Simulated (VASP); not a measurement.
# Cr (Pm-3m) in VASP: further runs, part 2 of 2

VASP 6.6.1. Earlier steps stand in the parts before.

### 5 Single point, r2SCAN, collinear spin, antiferromagnetic start (15.42 Å³/atom)

POSCAR reads:

```
Cr
1.0
    0.0000000000      2.4889116669      2.4889116669
    2.4889116669      0.0000000000      2.4889116669
    2.4889116669      2.4889116669      0.0000000000
Cr
2
Direct
    1.0000000000      0.0000000000      0.0000000000
    0.5000000000      0.5000000000      0.5000000000
```

INCAR.step1 reads:

```
ALGO     = Normal         # electronic algorithm
EDIFF    = 1E-5           # SCF threshold, eV
ENCUT    = 550            # plane-wave cutoff, eV
GGA      = PE             # functional
GGA_COMPAT= False        
ISMEAR   = -1             # smearing method
ISPIN    = 2              # spin polarisation
LASPH    = True           # aspherical terms in the spheres
LCHARG   = False          # write CHGCAR
LMAXMIX  = 4              # l up to which the mixer works
LREAL    = False          # projectors in reciprocal space
LWAVE    = True           # write WAVECAR
MAGMOM   = 3.171 -3.171   # initial moments
NBANDS   = 23             # bands
NELM     = 200            # most SCF steps
PREC     = Accurate       # precision mode
SIGMA    = 0.05           # smearing width, eV
```

INCAR.step2 reads:

```
ALGO     = Normal         # electronic algorithm
EDIFF    = 1E-6           # SCF threshold, eV
ENCUT    = 550            # plane-wave cutoff, eV
GGA_COMPAT= False        
ISIF     = 2              # what is computed and relaxed
ISMEAR   = -1             # smearing method
ISPIN    = 2              # spin polarisation
ISTART   = 1            
LASPH    = True           # aspherical terms in the spheres
LCHARG   = False          # write CHGCAR
LMAXMIX  = 4              # l up to which the mixer works
LMIXTAU  = True         
LORBIT   = 11             # projections on sites
LREAL    = False          # projectors in reciprocal space
LWAVE    = False          # write WAVECAR
MAGMOM   = 3.171 -3.171   # initial moments
METAGGA  = R2SCAN         # meta-GGA
NBANDS   = 23             # bands
NELM     = 200            # most SCF steps
PREC     = Accurate       # precision mode
SIGMA    = 0.05           # smearing width, eV
```

KPOINTS reads:

```
k-points
0
Gamma
  12 12 12
```

Potentials or basis: VASP PAW PBE potentials, release 64 (Cr_pv).

The run is started by

```bash
cat potpaw_PBE.64/Cr_pv/POTCAR > POTCAR
cp INCAR.step1 INCAR
mpirun -np 1 vasp_std > vasp.out
cp INCAR.step2 INCAR
mpirun -np 1 vasp_std > vasp.out
```

OUTCAR:

```text
EDIFF = 1E-6
   ENCUT = 550
   ISIF = 2
   ISMEAR = -1
   ISPIN = 2
   ISTART = 1
   LASPH = True
   LORBIT = 11
   LREAL = False
   METAGGA = R2SCAN
   NELM = 200
   PREC = Accurate

 ion  position               nearest neighbor table
   1  0.000  0.000  0.000-   2 2.49   2 2.49   2 2.49   2 2.49   2 2.49   2 2.49
   2  0.500  0.500  0.500-   1 2.49   1 2.49   1 2.49   1 2.49   1 2.49   1 2.49

  LATTYP: Found a face centered cubic cell.
 ALAT       =     4.9778233338

  Lattice vectors:

 A1 = (   0.0000000000,   2.4889116669,   2.4889116669)
 A2 = (   2.4889116669,   0.0000000000,   2.4889116669)
 A3 = (   2.4889116669,   2.4889116669,   0.0000000000)

Analysis of symmetry for initial positions (statically):
=====================================================================
 Subroutine PRICEL returns following result:

  LATTYP: Found a simple cubic cell.
 ALAT       =     2.4889116669
[... 12 lines left out ...]
 Subroutine GETGRP returns: Found 48 space group operations
 (whereof 48 operations were pure point group operations)
 out of a pool of 48 trial point group operations.

The static configuration has the point symmetry O_h .

Analysis of symmetry for dynamics (positions and initial velocities):
=====================================================================
 Subroutine PRICEL returns following result:

  LATTYP: Found a simple cubic cell.
 ALAT       =     2.4889116669
[... 12 lines left out ...]
 Subroutine GETGRP returns: Found 48 space group operations
 (whereof 48 operations were pure point group operations)
 out of a pool of 48 trial point group operations.

The dynamic configuration has the point symmetry O_h .

Analysis of structural, dynamic, and magnetic symmetry:
=====================================================================
 Subroutine PRICEL returns following result:

  LATTYP: Found a simple cubic cell.
 ALAT       =     2.4889116669
[... 12 lines left out ...]
 Subroutine GETGRP returns: Found 48 space group operations
 (whereof 48 operations were pure point group operations)
 out of a pool of 48 trial point group operations.

The overall configuration has the point symmetry O_h .

 Subroutine INISYM returns: Found 48 space group operations
 (whereof 48 operations are pure point group operations),
 and found     2 'primitive' translations

----------------------------------------------------------------------------------------

                                     Primitive cell

  volume of cell :      15.4180

  direct lattice vectors                    reciprocal lattice vectors
    -2.488911667  0.000000000  0.000000000    -0.401782037  0.000000000  0.000000000
     0.000000000  0.000000000  2.488911667     0.000000000  0.000000000  0.401782037
     0.000000000  2.488911667  0.000000000     0.000000000  0.401782037  0.000000000

  length of vectors
     2.488911667  2.488911667  2.488911667     0.401782037  0.401782037  0.401782037

  position of ions in fractional coordinates (direct lattice)
     0.000000000  0.000000000  0.000000000

  ion indices of the primitive-cell ions
   primitive index   ion index
                 1           1

----------------------------------------------------------------------------------------

 KPOINTS: k-points

[... 59 lines left out ...]
   ISTART =      1    job   : 0-new  1-cont  2-samecut
   ICHARG =      0    charge: 1-file 2-atom 10-const
   ISPIN  =      2    spin polarized calculation?
   LNONCOLLINEAR =      F non collinear calculations
   LSORBIT =      F    spin-orbit coupling
   LASPH  =      T    aspherical Exc in radial PAW
   ENCUT  =  550.0 eV  40.42 Ry    6.36 a.u.   6.73  6.73  6.73*2*pi/ulx,y,z
   NELM   =    200;   NELMIN=  2; NELMDL=  0     # of ELM steps
   EDIFF  = 0.1E-05   stopping-criterion for ELM
   LREAL  =      F    real-space projection
   EDIFFG = 0.1E-04   stopping-criterion for IOM
   NSW    =      0    number of steps for IOM
   IBRION =     -1    ionic relax: 0-MD 1-quasi-New 2-CG
   NFREE  =      0    steps in history (QN), initial steepest desc. (CG)
   ISIF   =      2    stress and relaxation
   ISYM   =      2    0-nonsym 1-usesym 2-fastsym
   POTIM  = 0.5000    time-step for ionic-motion
   TEBEG  =    0.0;   TEEND  =   0.0 temperature during run
   PSTRESS=    0.0 pullay stress
   NELECT =      24.0000    total number of electrons
   NUPDOWN=      -1.0000    fix difference up-down
   EMIN   =  10.00;   EMAX   =-10.00  energy-range for DOS
   EFERMI =   0.00;   METHOD = LEGACY
   ISMEAR =    -1;   SIGMA  =   0.05  broadening in eV -4-tet -1-fermi 0-gaus
   EFERMI_NEDOS =   21; number of points for ismear=-14 and -15
   IALGO  =     38    algorithm
   IMIX   =      4    mixing-type and parameters
     AMIX     =   0.40;   BMIX     =  1.00
     AMIX_MAG =   1.60;   BMIX_MAG =  1.00
  volume/ion in A,a.u.               =      15.42       104.05
  Fermi-wavevector in a.u.,A,eV,Ry     =   1.505887  2.845714 30.853879  2.267696
  Thomas-Fermi vector in A             =   2.616677
   LORBIT       =     11    0 simple, 1 ext, 2 COOP (PROOUT), +10 PAW based schemes
   METAGGA = R2SCAN    functional components
   LHFCALC =     F    Hartree Fock is set to
   AEXX    =    0.0000 exact exchange contribution
   IVDW    =     0    specifies the selected vdW correction
   LEPSILON=     F    determine dielectric tensor
   LRPA    =     F    only Hartree local field effects (RPA)
 spin polarized calculation
  energy-cutoff  :      550.00
  volume of cell :       30.84
 maximum number of plane-waves:       934
   NGX = 13   NGY = 13   NGZ = 13

 number of electron      23.9999996 magnetization       0.0000000

 number of electron      23.9999996 magnetization      -0.0000000

 Free energy of the ion-electron system (eV)
  ---------------------------------------------------
  ext. energy  EPLUGINS =         0.00000000
  ---------------------------------------------------
  free energy    TOTEN  =       -28.15006436 eV

  energy without entropy =      -28.14362851  energy(sigma->0) =      -28.14684644

 E-fermi :   7.6366     XC(G=0): -12.7725

 val. band max:        7.5826918523   @ k =  -0.3333   0.2500   0.0833
 cond. band min:       7.6409504881   @ k =  -0.3333   0.2500   0.0000
 fundamental gap:      0.0582586358
 Fermi energy:         7.6366263482

 spin component 1

 k-point     1 :       0.0000    0.0000    0.0000
  band No.  band energies     occupation
      1     -37.9578      1.00000
      2     -37.9578      1.00000
      3     -37.9578      1.00000
      4     -33.7172      1.00000
      5     -33.7172      1.00000
      6     -33.7172      1.00000
[... 613 lines left out ...]
     22      18.4873      0.00000
     23      20.9590      0.00000

 [... further k-points ...]

 spin component 2

 k-point     1 :       0.0000    0.0000    0.0000
  band No.  band energies     occupation
      1     -37.9578      1.00000
      2     -37.9578      1.00000
      3     -37.9578      1.00000
      4     -33.7172      1.00000
      5     -33.7172      1.00000
      6     -33.7172      1.00000
[... 613 lines left out ...]
     22      18.4873      0.00000
     23      20.9590      0.00000

 [... further k-points ...]

------------------------ aborting loop because EDIFF is reached ----------------------------------------

  FORCE on cell =-STRESS in cart. coord.  units (eV):
  Direction    XX          YY          ZZ          XY          YZ          ZX
  --------------------------------------------------------------------------------------
  -------------------------------------------------------------------------------------
  Total        0.5019127      0.5019127      0.5019127      0.0000000     -0.0000000      0.0000000
  in kB       26.0783649     26.0783649     26.0783649      0.0000000     -0.0000000      0.0000000
  external PRESSURE =      26.0783649 kB  Pullay stress =       0.0000000 kB

 VOLUME and BASIS-vectors are now :
 -----------------------------------------------------------------------------
  energy-cutoff  :      550.00
  volume of cell :       30.84
      direct lattice vectors                 reciprocal lattice vectors
     0.000000000  2.488911667  2.488911667    -0.200891019  0.200891019  0.200891019
     2.488911667  0.000000000  2.488911667     0.200891019 -0.200891019  0.200891019
     2.488911667  2.488911667  0.000000000     0.200891019  0.200891019 -0.200891019

 POSITION                                       TOTAL-FORCE (eV/Angst)
 -----------------------------------------------------------------------------------
      0.00000      0.00000      0.00000         0.000000     -0.000000     -0.000000
      2.48891      2.48891      2.48891        -0.000000      0.000000      0.000000
 -----------------------------------------------------------------------------------
    total drift:                                0.000000      0.000000      0.000000

  FREE ENERGIE OF THE ION-ELECTRON SYSTEM (eV)
  ---------------------------------------------------
  free  energy   TOTEN  =       -28.1500643622 eV

  energy  without entropy=      -28.1436285149  energy(sigma->0) =      -28.14684644

 total charge

# of ion       s       p       d       tot
------------------------------------------
    1        0.635   6.184   4.244  11.063
    2        0.635   6.184   4.244  11.063
--------------------------------------------------
tot          1.270  12.368   8.488  22.125

 magnetization (x)

# of ion       s       p       d       tot
------------------------------------------
    1        0.156  -0.026   3.196   3.326
    2       -0.156   0.026  -3.196  -3.326
--------------------------------------------------
tot          0.000   0.000   0.000   0.000
```

Wall time 6.7 min (1 thread of AMD EPYC 7R13 (Zen 3), shared host); peak memory 0.19 GiB.

What came out:

| Quantity | Value |
| --- | --- |
| Free energy | -28.1501 eV |
| Pressure | 2.6 GPa |
| Band gap on the k mesh | zero (filled and empty bands overlap) |
| Net moment | 0.00 μB per cell |
| Site moments | Cr +3.33, -3.33 μB |
| Valence electrons inside the program's atomic spheres | Cr 11.06 |

Levels at points of the mesh, in eV from the Fermi level:
Spin up:
| k point | band 8 | band 9 | band 10 | band 11 | band 12 | band 13 | band 14 | band 15 | band 16 | band 17 |
| --- | --- | --- | --- | --- | --- | --- | --- | --- | --- | --- |
| (0.00, 0.00, 0.00) | -2.50 | -2.50 | -2.31 | -2.31 | -2.31 | 1.99 | 3.61 | 3.61 | 3.61 | 4.60 |
| (0.50, 0.00, 0.00) | -2.71 | -1.70 | -1.70 | -0.68 | -0.68 | 0.87 | 1.44 | 1.44 | 2.03 | 3.23 |
| (0.50, 0.50, 0.00) | -3.10 | -1.90 | -1.03 | -0.80 | -0.45 | -0.45 | 2.00 | 3.41 | 3.60 | 3.60 |
Spin down:
| k point | band 8 | band 9 | band 10 | band 11 | band 12 | band 13 | band 14 | band 15 | band 16 | band 17 |
| --- | --- | --- | --- | --- | --- | --- | --- | --- | --- | --- |
| (0.00, 0.00, 0.00) | -2.50 | -2.50 | -2.31 | -2.31 | -2.31 | 1.99 | 3.61 | 3.61 | 3.61 | 4.60 |
| (0.50, 0.00, 0.00) | -2.71 | -1.70 | -1.70 | -0.68 | -0.68 | 0.87 | 1.44 | 1.44 | 2.03 | 3.23 |
| (0.50, 0.50, 0.00) | -3.10 | -1.90 | -1.03 | -0.80 | -0.45 | -0.45 | 2.00 | 3.41 | 3.60 | 3.60 |

Caveat: the antiferromagnetic order is the one typed at the start, and another may lie lower; the PAW data sets were made with another functional, which shifts forces and pressure a little.

### 6 Single point, r2SCAN, collinear spin, antiferromagnetic start

POSCAR reads:

```
Cr
1.0
    0.0000000000      2.5230105846      2.5230105846
    2.5230105846      0.0000000000      2.5230105846
    2.5230105846      2.5230105846      0.0000000000
Cr
2
Direct
    1.0000000000      0.0000000000      0.0000000000
    0.5000000000      0.5000000000      0.5000000000
```

INCAR.step1 reads:

```
SYSTEM = Cr
ALGO = Normal
EDIFF = 1E-5
ENCUT = 550
GGA = PE
GGA_COMPAT = .False.
ISMEAR = -1
ISPIN = 2
LASPH = .True.
LCHARG = .False.
LMAXMIX = 4
LREAL = .False.
LWAVE = .True.
MAGMOM = 1.5 -1.5
NBANDS = 23
NELM = 200
PREC = Accurate
SIGMA = 0.05
```

INCAR.step2 reads:

```
SYSTEM = Cr
ALGO = Normal
EDIFF = 1E-6
ENCUT = 550
GGA_COMPAT = .False.
ISIF = 2
ISMEAR = -1
ISPIN = 2
ISTART = 1
LASPH = .True.
LCHARG = .False.
LMAXMIX = 4
LMIXTAU = .True.
LORBIT = 11
LREAL = .False.
LWAVE = .False.
MAGMOM = 1.5 -1.5
METAGGA = R2SCAN
NBANDS = 23
NELM = 200
PREC = Accurate
SIGMA = 0.05
```

KPOINTS reads:

```
k-points
0
Gamma
  12 12 12
  0 0 0
```

Potentials or basis: VASP PAW PBE potentials, release 64 (Cr_pv).

The run is started by

```bash
cat potpaw_PBE.64/Cr_pv/POTCAR > POTCAR
cp INCAR.step1 INCAR
mpirun -np 1 vasp_std > vasp.out
cp INCAR.step2 INCAR
mpirun -np 1 vasp_std > vasp.out
```

OUTCAR:

```text
SYSTEM = Cr
   EDIFF = 1E-6
   ENCUT = 550
   ISIF = 2
   ISMEAR = -1
   ISPIN = 2
   ISTART = 1
   LASPH = .True.
   LORBIT = 11
   LREAL = .False.
   METAGGA = R2SCAN
   NELM = 200
   PREC = Accurate

 ion  position               nearest neighbor table
   1  0.000  0.000  0.000-   2 2.52   2 2.52   2 2.52   2 2.52   2 2.52   2 2.52
   2  0.500  0.500  0.500-   1 2.52   1 2.52   1 2.52   1 2.52   1 2.52   1 2.52

  LATTYP: Found a face centered cubic cell.
 ALAT       =     5.0460211692

  Lattice vectors:

 A1 = (   0.0000000000,   2.5230105846,   2.5230105846)
 A2 = (   2.5230105846,   0.0000000000,   2.5230105846)
 A3 = (   2.5230105846,   2.5230105846,   0.0000000000)

Analysis of symmetry for initial positions (statically):
=====================================================================
 Subroutine PRICEL returns following result:

  LATTYP: Found a simple cubic cell.
 ALAT       =     2.5230105846
[... 12 lines left out ...]
 Subroutine GETGRP returns: Found 48 space group operations
 (whereof 48 operations were pure point group operations)
 out of a pool of 48 trial point group operations.

[... 1455 lines left out ...]

 [... further k-points ...]

------------------------ aborting loop because EDIFF is reached ----------------------------------------

  FORCE on cell =-STRESS in cart. coord.  units (eV):
  Direction    XX          YY          ZZ          XY          YZ          ZX
  --------------------------------------------------------------------------------------
  -------------------------------------------------------------------------------------
  Total        0.0249541      0.0249541      0.0249541     -0.0000000      0.0000000     -0.0000000
  in kB        1.2447011      1.2447011      1.2447011     -0.0000000      0.0000000     -0.0000000
  external PRESSURE =       1.2447011 kB  Pullay stress =       0.0000000 kB

 VOLUME and BASIS-vectors are now :
 -----------------------------------------------------------------------------
  energy-cutoff  :      550.00
  volume of cell :       32.12
      direct lattice vectors                 reciprocal lattice vectors
     0.000000000  2.523010585  2.523010585    -0.198175942  0.198175942  0.198175942
     2.523010585  0.000000000  2.523010585     0.198175942 -0.198175942  0.198175942
     2.523010585  2.523010585  0.000000000     0.198175942  0.198175942 -0.198175942

 POSITION                                       TOTAL-FORCE (eV/Angst)
 -----------------------------------------------------------------------------------
      0.00000      0.00000      0.00000        -0.000000     -0.000000      0.000000
      2.52301      2.52301      2.52301         0.000000      0.000000     -0.000000
 -----------------------------------------------------------------------------------
    total drift:                                0.000000      0.000000      0.000000

  FREE ENERGIE OF THE ION-ELECTRON SYSTEM (eV)
  ---------------------------------------------------
  free  energy   TOTEN  =       -28.1620300127 eV

  energy  without entropy=      -28.1562421823  energy(sigma->0) =      -28.15913610

 total charge

# of ion       s       p       d       tot
------------------------------------------
    1        0.613   6.170   4.221  11.005
    2        0.613   6.170   4.221  11.005
--------------------------------------------------
tot          1.226  12.341   8.443  22.010

 magnetization (x)

# of ion       s       p       d       tot
------------------------------------------
    1        0.154  -0.024   3.287   3.417
    2       -0.154   0.024  -3.287  -3.417
--------------------------------------------------
tot         -0.000   0.000   0.000  -0.000
```

OUTCAR.step1:

```text
SYSTEM = Cr
   EDIFF = 1E-5
   ENCUT = 550
   GGA = PE
   ISMEAR = -1
   ISPIN = 2
   LASPH = .True.
   LREAL = .False.
[... 1517 lines left out ...]
      0.00000      0.00000      0.00000         0.000000     -0.000000     -0.000000
      2.52301      2.52301      2.52301        -0.000000      0.000000      0.000000
 -----------------------------------------------------------------------------------
    total drift:                                0.000000      0.000000      0.000000

  FREE ENERGIE OF THE ION-ELECTRON SYSTEM (eV)
  ---------------------------------------------------
  free  energy   TOTEN  =       -16.8364913656 eV

  energy  without entropy=      -16.8272235335  energy(sigma->0) =      -16.83185745
```

Run time: 7.6 min. Hardware: 1 thread of AMD EPYC 7R13 (Zen 3), shared host; peak memory 0.19 GiB.

What came out:

```
Free energy                                           : -28.1620 eV
Pressure                                              : 0.1 GPa
Band gap on the k mesh                                : zero (filled and empty bands overlap)
Net moment                                            : 0.00 μB per cell
Site moments                                          : Cr +3.42, -3.42 μB
Valence electrons inside the program's atomic spheres : Cr 11.01
```

Caveat: the antiferromagnetic order is the one typed at the start, and another may lie lower; the PAW data sets were made with another functional, which shifts forces and pressure a little.

### 7 The runs side by side

```tsv
spin	cell	k mesh	smearing	gap on the mesh (eV)	pressure (GPa)	moment (μB)
off	a = 2.318 Å, 1 atom, atomic positions A	22 × 22 × 22	fermi-dirac 0.1 eV	none	1.7	-
collinear, antiferromagnetic start	a = 3.419 Å, angles 60.0°, 2 atoms, atomic positions B	12 × 12 × 12	fermi-dirac 0.05 eV	none	9.0	0.00
collinear, antiferromagnetic start	a = 3.470 Å, angles 60.0°, 2 atoms, atomic positions B	12 × 12 × 12	fermi-dirac 0.05 eV	none	5.5	0.00
collinear, antiferromagnetic start	a = 3.520 Å, angles 60.0°, 2 atoms, atomic positions B	12 × 12 × 12	fermi-dirac 0.05 eV	none	2.6	0.00
collinear, antiferromagnetic start	a = 3.568 Å, angles 60.0°, 2 atoms, atomic positions B	12 × 12 × 12	fermi-dirac 0.05 eV	none	0.1	0.00
```

Alike in all rows: task single point; level r2SCAN; potentials or basis VASP PAW PBE potentials, release 64 (Cr_pv); cutoff (eV) 550.

Caveats: the PAW data sets were made with another functional, which shifts forces and pressure a little; the antiferromagnetic order is the one typed at the start, and another may lie lower (at least some runs); the cell stands under pressure (at least some runs).

Total energies depend on the potentials used, so only differences within one code and one set of settings carry meaning.

The gap in the log of VASP goes by the Fermi energy; the results here count the filled bands.